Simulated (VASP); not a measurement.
# Si16Ge (a cell with a defect) in VASP: a series of runs, part 2 of 2

VASP 6.6.1.

## (3) Single point, PBE

INCAR

```
SYSTEM = Si16Ge
PREC     = Accurate       ! precision mode
ENCUT    = 410            ! plane-wave cutoff, eV
EDIFF    = 1E-6           ! SCF threshold, eV
ISMEAR   = 0              ! smearing method
SIGMA    = 0.02           ! smearing width, eV
LREAL    = .False.        ! projectors in reciprocal space
LASPH    = .True.         ! aspherical terms in the spheres
NELM     = 120            ! most SCF steps
ALGO     = Normal         ! electronic algorithm
ISIF     = 2              ! what is computed and relaxed
LWAVE    = .False.        ! write WAVECAR
LCHARG   = .False.        ! write CHGCAR
GGA      = PE             ! functional
NBANDS   = 53             ! bands
GGA_COMPAT= .False.
```

KPOINTS

```
Automatic mesh
0
Gamma
  2 2 2
  0 0 0
```

POSCAR

```
Si16Ge
1.0
    0.0000000000      5.4300000000      5.4300000000
    5.4300000000      0.0000000000      5.4300000000
    5.4300000000      5.4300000000      0.0000000000
Si Ge
16 1
Direct
   -0.0242200737      0.0732939227     -0.0244718232
    0.1274133517      0.1386192449      0.1271691529
    0.0182552486     -0.0130915285      0.4974797422
    0.1274167587      0.1386053407      0.6069279926
    0.0121837017      0.5104838858      0.0119402394
    0.1023015654      0.6936930939      0.1020595764
    0.0121660221      0.5104702578      0.4655279006
    0.1598211786      0.6149924494      0.6126747698
    0.4977198895     -0.0130749540      0.0180003683
    0.6071823204      0.1385843462      0.1271780847
    0.4977196133     -0.0130698895      0.4974776243
    0.6497349908      0.0514239411      0.6494826888
    0.4658098527      0.5104474217      0.0119155617
    0.6129308471      0.6150113260      0.1595367403
    0.5231317680      0.4312225599      0.5228886740
    0.6129228361      0.6150186004      0.6126745856
    0.8124103131      0.5634990792      0.8121197053
```

Potentials or basis: VASP PAW PBE potentials, release 64 (Si, Ge_d).

Launch:

```
$ cat potpaw_PBE.64/Si/POTCAR potpaw_PBE.64/Ge_d/POTCAR > POTCAR
$ mpirun -np 1 vasp_std > vasp.out
```

OUTCAR:

```text
SYSTEM = Si16Ge
   PREC = Accurate
   ENCUT = 410
   EDIFF = 1E-6
   ISMEAR = 0
   LREAL = .False.
   LASPH = .True.
   NELM = 120
   ISIF = 2
   GGA = PE

 ion  position               nearest neighbor table
   1  0.976  0.073  0.976-   2 2.34   4 2.34  10 2.34   6 2.38
   2  0.127  0.139  0.127-   9 2.33   3 2.33   5 2.33   1 2.34
   3  0.018  0.987  0.497-   4 2.33   2 2.33   8 2.33  12 2.34
   4  0.127  0.139  0.607-  11 2.33   3 2.33   7 2.33   1 2.34
   5  0.012  0.510  0.012-   6 2.32   2 2.33  17 2.45  14 2.51   8 2.51
   6  0.102  0.694  0.102-   5 2.32   7 2.32  13 2.32   1 2.38
[... 655 lines left out ...]
  Total       10.8236883     10.8236645     10.8234076      1.2858846      1.2858967     -1.2872852
  in kB       54.1572215     54.1571025     54.1558168      6.4340301      6.4340909     -6.4410381
  external PRESSURE =      54.1567136 kB  Pullay stress =       0.0000000 kB

 VOLUME and BASIS-vectors are now :
 -----------------------------------------------------------------------------
  energy-cutoff  :      410.00
  volume of cell :      320.21
      direct lattice vectors                 reciprocal lattice vectors
     0.000000000  5.430000000  5.430000000    -0.092081031  0.092081031  0.092081031
     5.430000000  0.000000000  5.430000000     0.092081031 -0.092081031  0.092081031
     5.430000000  5.430000000  0.000000000     0.092081031  0.092081031 -0.092081031

 POSITION                                       TOTAL-FORCE (eV/Angst)
 -----------------------------------------------------------------------------------
      5.69510     10.59560      5.69647         0.006820     -0.007107      0.006756
      1.44323      1.38238      1.44456         0.005300      0.009565      0.004993
      8.06023      2.80044      5.45804        -0.004540      0.004390      0.007963
      4.04825      3.98749      1.44450        -0.008799     -0.005521      0.005087
      2.83676      0.13099      2.83809        -0.008451     -0.018603     -0.008415
      4.32094      1.10968      4.32225        -0.004188      0.005579     -0.001785
[... 9 lines left out ...]
      6.66637      6.65499      6.66772         0.006473      0.017842      0.006191
      7.46961      8.82120      7.47119        -0.000585     -0.000039     -0.001669
 -----------------------------------------------------------------------------------
    total drift:                               -0.000089      0.000087     -0.000071

  FREE ENERGIE OF THE ION-ELECTRON SYSTEM (eV)
  ---------------------------------------------------
  free  energy   TOTEN  =       -86.3496250120 eV

  energy  without entropy=      -86.3496250078  energy(sigma->0) =      -86.34962501
```

OSZICAR:

```text
N       E                     dE             d eps       ncg     rms          rms(c)
DAV:   1     0.349196594606E+03    0.34920E+03   -0.26031E+04  1000   0.136E+03
DAV:   2    -0.302922938949E+02   -0.37949E+03   -0.35248E+03   933   0.323E+02
DAV:   3    -0.851311195622E+02   -0.54839E+02   -0.52526E+02  1069   0.939E+01
DAV:   4    -0.877681545387E+02   -0.26370E+01   -0.26092E+01  1048   0.240E+01
DAV:   5    -0.878566781369E+02   -0.88524E-01   -0.88306E-01  1096   0.437E+00    0.141E+01
DAV:   6    -0.867867398606E+02    0.10699E+01   -0.70997E-01  1011   0.256E+00    0.855E+00
DAV:   7    -0.863424730222E+02    0.44427E+00   -0.12003E+00   984   0.334E+00    0.650E-01
DAV:   8    -0.863471021202E+02   -0.46291E-02   -0.87163E-02  1024   0.123E+00    0.406E-01
DAV:   9    -0.863487689369E+02   -0.16668E-02   -0.67496E-03  1064   0.332E-01    0.203E-01
DAV:  10    -0.863493930800E+02   -0.62414E-03   -0.72582E-04  1000   0.995E-02    0.865E-02
DAV:  11    -0.863496138445E+02   -0.22076E-03   -0.26731E-04   976   0.661E-02    0.241E-02
DAV:  12    -0.863496222829E+02   -0.84384E-05   -0.13937E-05  1088   0.169E-02    0.843E-03
DAV:  13    -0.863496245883E+02   -0.23054E-05   -0.55760E-06   984   0.876E-03    0.252E-03
DAV:  14    -0.863496250120E+02   -0.42369E-06   -0.35460E-07   568   0.260E-03
   1 F= -.86349625E+02 E0= -.86349625E+02  d E =-.418820E-08
```

Wall time 2.7 min (1 thread of Intel Xeon 8481C, shared host); peak memory 0.41 GiB.

What came out:

```yaml
Free_energy: -86.3496 eV
Pressure: 5.4 GPa
Largest_force: 0.023 eV/Å
Band_gap_on_the_k_mesh: 0.15 eV
```

Forces in eV/Å, atoms in the order of the input:
```
Si   0.007 -0.007  0.007
Si   0.005  0.010  0.005
Si  -0.005  0.004  0.008
Si  -0.009 -0.006  0.005
Si  -0.008 -0.019 -0.008
Si  -0.004  0.006 -0.002
Si   0.019  0.009 -0.007
Si   0.008 -0.010 -0.020
Si   0.007  0.004 -0.005
Si   0.005 -0.005 -0.008
Si  -0.004 -0.007 -0.005
Si  -0.006  0.006 -0.006
Si  -0.006  0.007  0.019
Si  -0.019 -0.009  0.006
Si   0.003 -0.002  0.005
Si   0.006  0.018  0.006
Ge  -0.001  0.000 -0.002
```

Caveat: the k points lie up to 0.50 Å⁻¹ apart.
